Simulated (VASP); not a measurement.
# BN in VASP: relaxation of the atoms with PBE+D3(BJ)

Aim: the relaxation of the atoms of BN with PBE+D3(BJ).

Everything below comes from runs of VASP 6.6.1. Logs are shortened: lines on timing, memory, paths and dates and some standing lists are left out, and cuts for length are marked.

## 1. The cell of the first run

The cell holds a slab with vacuum, 4 atoms: a = 2.509 Å, b = 2.509 Å, c = 17.500 Å, α = 90.00°, β = 90.00°, γ = 120.00°.

## 2. Relaxation of the atoms, PBE+D3(BJ)

Contents of INCAR:

```
  PREC = Accurate
  ENCUT = 520
  EDIFF = 1E-7
  ISMEAR = 0
  SIGMA = 0.05
  LREAL = False
  LASPH = True
  NELM = 120
  ALGO = Normal
  ISIF = 2
  LWAVE = False
  LCHARG = False
  LDIPOL = True
  IDIPOL = 3
  DIPOL = 0.5 0.5 0.356
  GGA = PE
  IVDW = 12
  IBRION = 2
  NSW = 40
  EDIFFG = -0.003
  GGA_COMPAT = False
  NELMIN = 4
  NELMDL = -8
```

Contents of KPOINTS:

```
regular mesh
0
Gamma
  12 12 1
```

Contents of POSCAR:

```
BN
1.0
    2.5088397655      0.0000000000      0.0000000000
   -1.2544198827      2.1727189709      0.0000000000
    0.0000000000      0.0000000000     17.5000000000
B N
2 2
Selective dynamics
Direct
    0.3333333333      0.6666666667      0.2571428571  F F F
    0.6666666667      1.3333333333      0.4545028885  F F T
    0.6666666667      0.3333333333      0.2570922606  F F T
    1.0000000000      1.0000000000      0.4545534779  F F T
```

Potentials or basis: VASP PAW PBE potentials, release 64 (B, N).

Command:

```bash
$ cat potpaw_PBE.64/B/POTCAR potpaw_PBE.64/N/POTCAR > POTCAR
$ mpirun -np 1 vasp_std > vasp.out
```

OUTCAR:

```text
PREC = Accurate
   ENCUT = 520
   EDIFF = 1E-7
   ISMEAR = 0
   LREAL = False
   LASPH = True
   NELM = 120
   ISIF = 2
   GGA = PE
   IVDW = 12
   IBRION = 2
   NSW = 40
   EDIFFG = -0.003
   NELMIN = 4
   NELMDL = -8
 IVDW          = 12

 ion  position               nearest neighbor table
   1  0.333  0.667  0.257-   3 1.45   3 1.45   3 1.45
   2  0.667  0.333  0.455-   4 1.45   4 1.45   4 1.45
   3  0.667  0.333  0.257-   1 1.45   1 1.45   1 1.45
   4  0.000  0.000  0.455-   2 1.45   2 1.45   2 1.45

  LATTYP: Found a hexagonal cell.
 ALAT       =     2.5088397655
 C/A-ratio  =     6.9753358667

  Lattice vectors:

 A1 = (   2.5088397655,   0.0000000000,   0.0000000000)
 A2 = (  -1.2544198827,   2.1727189709,   0.0000000000)
 A3 = (   0.0000000000,   0.0000000000,  17.5000000000)

Analysis of symmetry for initial positions (statically):
=====================================================================
 Subroutine PRICEL returns:
 Original cell was already a primitive cell.

 Routine SETGRP: Setting up the symmetry group for a
 hexagonal supercell.

 Subroutine GETGRP returns: Found  6 space group operations
 (whereof  6 operations were pure point group operations)
 out of a pool of 24 trial point group operations.

The static configuration has the point symmetry C_3v.

Analysis of symmetry for dynamics (positions and initial velocities):
=====================================================================
 Subroutine PRICEL returns:
 Original cell was already a primitive cell.

 Routine SETGRP: Setting up the symmetry group for a
 hexagonal supercell.

 Subroutine GETGRP returns: Found  6 space group operations
 (whereof  6 operations were pure point group operations)
 out of a pool of 24 trial point group operations.

The dynamic configuration has the point symmetry C_3v.

Analysis of constrained symmetry for selective dynamics:
=====================================================================
 Subroutine PRICEL returns:
 Original cell was already a primitive cell.

 Routine SETGRP: Setting up the symmetry group for a
 hexagonal supercell.

 Subroutine GETGRP returns: Found  6 space group operations
 (whereof  6 operations were pure point group operations)
 out of a pool of 24 trial point group operations.

The constrained configuration has the point symmetry C_3v.

 Subroutine INISYM returns: Found  6 space group operations
 (whereof  6 operations are pure point group operations),
 and found     1 'primitive' translations

----------------------------------------------------------------------------------------

                                     Primitive cell

  volume of cell :      95.3926

  direct lattice vectors                    reciprocal lattice vectors
     2.508839765  0.000000000  0.000000000     0.398590621  0.230126402  0.000000000
    -1.254419883  2.172718971  0.000000000     0.000000000  0.460252805  0.000000000
     0.000000000  0.000000000 17.500000000     0.000000000  0.000000000  0.057142857

  length of vectors
     2.508839765  2.508839765 17.500000000     0.460252805  0.460252805  0.057142857

  position of ions in fractional coordinates (direct lattice)
     0.333333333  0.666666667  0.257142857
     0.666666667  0.333333333  0.454502889
     0.666666667  0.333333333  0.257092261
     0.000000000  0.000000000  0.454553478

  ion indices of the primitive-cell ions
   primitive index   ion index
                 1           1
                 2           2
                 3           3
                 4           4

----------------------------------------------------------------------------------------

 KPOINTS: regular mesh

Automatic generation of k-mesh.
 Grid dimensions read from file:
 generate k-points for:   12   12    1

 Generating k-lattice:

[... 38 lines left out ...]
   number of dos      NEDOS =    301   number of ions     NIONS =      4
   total plane-waves  NPLWV =  56000
   dimension x,y,z NGX =    20 NGY =   20 NGZ =  140
   dimension x,y,z NGXF=    40 NGYF=   40 NGZF=  280
   ions per type =               2   2
   NGX,Y,Z   is equivalent  to a cutoff of  13.25, 13.25, 13.30 a.u.
   NGXF,Y,Z  is equivalent  to a cutoff of  26.51, 26.51, 26.60 a.u.
 SYSTEM =  unknown system
   PREC   = accura    normal or accurate (medium, high low for compatibility)
   ISTART =      0    job   : 0-new  1-cont  2-samecut
   ICHARG =      2    charge: 1-file 2-atom 10-const
   ISPIN  =      1    spin polarized calculation?
   LNONCOLLINEAR =      F non collinear calculations
   LSORBIT =      F    spin-orbit coupling
   LASPH  =      T    aspherical Exc in radial PAW
   ENCUT  =  520.0 eV  38.22 Ry    6.18 a.u.   4.66  4.66 32.54*2*pi/ulx,y,z
   NELM   =    120;   NELMIN=  4; NELMDL= -8     # of ELM steps
   EDIFF  = 0.1E-06   stopping-criterion for ELM
   LREAL  =      F    real-space projection
   EDIFFG = -.3E-02   stopping-criterion for IOM
   NSW    =     40    number of steps for IOM
   IBRION =      2    ionic relax: 0-MD 1-quasi-New 2-CG
   NFREE  =      1    steps in history (QN), initial steepest desc. (CG)
   ISIF   =      2    stress and relaxation
   ISYM   =      2    0-nonsym 1-usesym 2-fastsym
   POTIM  = 0.5000    time-step for ionic-motion
   TEBEG  =    0.0;   TEEND  =   0.0 temperature during run
   PSTRESS=    0.0 pullay stress
   NELECT =      16.0000    total number of electrons
   NUPDOWN=      -1.0000    fix difference up-down
   EMIN   =  10.00;   EMAX   =-10.00  energy-range for DOS
   EFERMI =   0.00;   METHOD = LEGACY
   ISMEAR =     0;   SIGMA  =   0.05  broadening in eV -4-tet -1-fermi 0-gaus
   EFERMI_NEDOS =   21; number of points for ismear=-14 and -15
   IALGO  =     38    algorithm
   IMIX   =      4    mixing-type and parameters
     AMIX     =   0.40;   BMIX     =  1.00
     AMIX_MAG =   1.60;   BMIX_MAG =  1.00
  volume/ion in A,a.u.               =      23.85       160.94
  Fermi-wavevector in a.u.,A,eV,Ry     =   0.902838  1.706117 11.090340  0.815117
  Thomas-Fermi vector in A             =   2.026091
   LORBIT       =      0    0 simple, 1 ext, 2 COOP (PROOUT), +10 PAW based schemes
   GGA     = PE    functional components
   LHFCALC =     F    Hartree Fock is set to
   AEXX    =    0.0000 exact exchange contribution
   IVDW    =    12    specifies the selected vdW correction
   LEPSILON=     F    determine dielectric tensor
   LRPA    =     F    only Hartree local field effects (RPA)
 conjugate gradient relaxation of ions
 non-spin polarized calculation
 Gauss-broadening in eV      SIGMA  =   0.05
  energy-cutoff  :      520.00
  volume of cell :       95.39
 maximum number of plane-waves:      2588
 NGX is ok and might be reduce to    20
   NGX =  9   NGY =  9   NGZ = 65

 dipolmoment           0.000000      0.000000     -0.000002 electrons x Angstroem

--------------------------------------- Ionic step        1  -------------------------------------------

 number of electron      16.0000000 magnetization

 Free energy of the ion-electron system (eV)
  ---------------------------------------------------
  ext. energy  EPLUGINS =         0.00000000
  ---------------------------------------------------
  free energy    TOTEN  =       -35.18904379 eV

  energy without entropy =      -35.18904379  energy(sigma->0) =      -35.18904379

------------------------ aborting loop because EDIFF is reached ----------------------------------------

 vacuum level on the upper side and lower side of the slab       (xc-potential included)        -0.017        -0.078

 Edisp (eV)   -0.41327

 E8    (eV) :    -0.1269

  FORCE on cell =-STRESS in cart. coord.  units (eV):
  Direction    XX          YY          ZZ          XY          YZ          ZX
  --------------------------------------------------------------------------------------
  -------------------------------------------------------------------------------------
  Total      -0.06960    -0.06960    -0.12296    -0.00000     0.00000     0.00000
  in kB      -1.16901    -1.16901    -2.06516    -0.00000     0.00000     0.00000
  external pressure =       -1.47 kB  Pullay stress =        0.00 kB
[... 103 lines left out ...]
  FREE ENERGIE OF THE ION-ELECTRON SYSTEM (eV)
  ---------------------------------------------------
  free  energy   TOTEN  =       -35.6023480320 eV

  energy  without entropy=      -35.6023480320  energy(sigma->0) =      -35.60234803

[... ionic steps 4 to 19 ...]

--------------------------------------- Ionic step       20  -------------------------------------------

 number of electron      15.9999999 magnetization

------------------------ aborting loop because EDIFF is reached ----------------------------------------
[... 79 lines left out ...]
--------------------------------------- Ionic step       22  -------------------------------------------

 number of electron      15.9999999 magnetization

 dipolmoment           0.000000      0.000000      0.003309 electrons x Angstroem

 Free energy of the ion-electron system (eV)
  ---------------------------------------------------
  ext. energy  EPLUGINS =         0.00000000
  ---------------------------------------------------
  free energy    TOTEN  =       -35.18058171 eV

  energy without entropy =      -35.18058171  energy(sigma->0) =      -35.18058171

 E-fermi :  -2.4751     XC(G=0):  -4.3017

 val. band max:       -2.7198198850   @ k =   0.3333   0.3333   0.0000
 cond. band min:       1.7640166388   @ k =   0.5000   0.0000   0.0000
 fundamental gap:      4.4838365238
 Fermi energy:        -2.4750982649

 k-point     1 :       0.0000    0.0000    0.0000
  band No.  band energies     occupation
      1     -20.4866      2.00000
      2     -20.3116      2.00000
      3      -8.4823      2.00000
      4      -7.4632      2.00000
      5      -4.1592      2.00000
      6      -4.1592      2.00000
      7      -4.0512      2.00000
      8      -4.0512      2.00000
      9       2.0218      0.00000
     10       2.5892      0.00000
     11       3.4617      0.00000
     12       5.0195      0.00000
[... 258 lines left out ...]
      1     -16.8049      2.00000
      2     -16.6971      2.00000
      3     -10.6915      2.00000
      4     -10.5933      2.00000
      5      -9.9686      2.00000
      6      -9.8688      2.00000
      7      -2.8424      2.00000
      8      -2.7198      2.00000
      9       1.8137      0.00000
     10       1.9792      0.00000
     11       9.3791      0.00000
     12       9.5712      0.00000

------------------------ aborting loop because EDIFF is reached ----------------------------------------

 vacuum level on the upper side and lower side of the slab       (xc-potential included)         0.042        -0.064

 Edisp (eV)   -0.42315

 E8    (eV) :    -0.1303

  FORCE on cell =-STRESS in cart. coord.  units (eV):
  Direction    XX          YY          ZZ          XY          YZ          ZX
  --------------------------------------------------------------------------------------
  -------------------------------------------------------------------------------------
  Total      -0.08045    -0.08045    -0.03708    -0.00000     0.00000     0.00000
  in kB      -1.35113    -1.35113    -0.62272    -0.00000     0.00000     0.00000
  external pressure =       -1.11 kB  Pullay stress =        0.00 kB
[... 19 lines left out ...]
  FREE ENERGIE OF THE ION-ELECTRON SYSTEM (eV)
  ---------------------------------------------------
  free  energy   TOTEN  =       -35.6037312603 eV

  energy  without entropy=      -35.6037312603  energy(sigma->0) =      -35.60373126

 reached required accuracy - stopping structural energy minimisation

 vacuum level on the upper side and lower side of the slab         3.119         3.007
```

Wall time 9.9 min (1 thread of Intel Xeon 8259CL, shared host); peak memory 0.2 GiB.

Results:

```
Free energy                : -35.6037 eV
Energy gained by relaxing  : 0.4 meV/atom
Ionic steps                : 22
Band gap on the k mesh     : 4.48 eV (least direct gap 4.53 eV)
Dispersion energy per atom : -0.106 eV
```

The path:
| step | energy change (eV) | largest force on free atoms (eV/Å) | pressure (GPa) |
| --- | --- | --- | --- |
| 1 | 0.0000 | 0.0170 | -0.15 |
| 2 | 0.0000 | 0.0129 | -0.15 |
| 3 | 0.0000 | 0.0196 | -0.15 |
| 4 | 0.0000 | 0.0336 | -0.15 |
| 5 | 0.0000 | 0.0251 | -0.15 |
| 6 | 0.0000 | 0.0208 | -0.15 |
| 7 | -0.0001 | 0.0200 | -0.15 |
| 8 | -0.0001 | 0.0333 | -0.14 |
| 9 | -0.0001 | 0.0324 | -0.14 |
| 10 | -0.0002 | 0.0294 | -0.14 |
| 11 | -0.0003 | 0.0246 | -0.14 |
| 12 | -0.0004 | 0.0179 | -0.14 |
| 13 | -0.0007 | 0.0147 | -0.14 |
| 14 | -0.0009 | 0.0552 | -0.13 |
| 15 | -0.0009 | 0.0703 | -0.13 |
| 16 | -0.0010 | 0.0695 | -0.13 |
| 17 | -0.0010 | 0.0680 | -0.13 |
| 18 | -0.0012 | 0.0652 | -0.12 |
| 19 | -0.0013 | 0.0585 | -0.11 |
| 20 | -0.0014 | 0.0401 | -0.11 |
| 21 | -0.0014 | 0.0074 | -0.11 |
| 22 | -0.0014 | 0.0024 | -0.11 |

Final structure:
```
B N
1.0
     2.50884    0.00000    0.00000
    -1.25442    2.17272    0.00000
     0.00000    0.00000   17.50000
B N
2 2
Direct
  0.33333 0.66667 0.25714
  0.66667 0.33333 0.44793
  0.66667 0.33333 0.25708
  0.00000 0.00000 0.44803
```
